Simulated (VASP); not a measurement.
TiSi6Mo:

```
CELL_PARAMETERS angstrom
0.00000 3.89000 3.89000
3.89000 0.00000 3.89000
3.89000 3.89000 0.00000
ATOMIC_POSITIONS crystal
Ti 0.00000 0.00000 0.00000
Si 0.00000 0.50000 0.50000
Si 0.50000 0.00000 0.50000
Si 0.00000 0.00000 0.50000
Si 0.50000 0.00000 0.00000
Si 0.00000 0.50000 0.00000
Si 0.50000 0.50000 0.00000
Mo 0.50000 0.50000 0.50000
```

```yaml
Program: VASP 6.6.1
Task: relaxation of cell and atoms
Functional: PBE
Potentials_or_basis: VASP PAW PBE potentials, release 64 (Ti_sv, Si, Mo_sv)
Cutoff: 500 eV
k_mesh: 4 × 4 × 4
Occupations: gaussian, width 0.2 eV
Spin: no spin polarisation
```

At the start: pressure -5.1 GPa; volume 14.72 Å³/atom.

Q: Where does the relaxation end?

A: Over 3 steps the energy falls by 9.7 meV/atom and the volume is 14.13 Å³/atom (-4.0 %); space group Fm-3m (No. 225, to 0.1 Å) before and after.

The path:
```
step  energy change (eV)  largest force (eV/Å)  pressure (GPa)  volume (Å³)
   1              0.0000                0.0000           -5.07       117.73
   2             -0.0414                0.0000            3.91       109.97
   3             -0.0777                0.0000           -0.01       113.01
```

Final structure:
```xyz
8
Lattice="0.0000 3.8373 3.8373 3.8373 0.0000 3.8373 3.8373 3.8373 0.0000" Properties=species:S:1:pos:R:3 pbc="T T T"
Ti    0.0000    0.0000    0.0000
Si    3.8373    1.9187    1.9187
Si    1.9187    3.8373    1.9187
Si    1.9187    1.9187    0.0000
Si    0.0000    1.9187    1.9187
Si    1.9187    0.0000    1.9187
Si    1.9187    1.9187    3.8373
Mo    3.8373    3.8373    3.8373
```

Cost: the PBE cell relaxation behind this (8 atoms in its input) took 1.7 min (wall time) on one MPI rank of Intel Xeon 8481C. Command: `mpirun -np 1 vasp_std > vasp.out`. The host was shared with other jobs, which can slow a run.
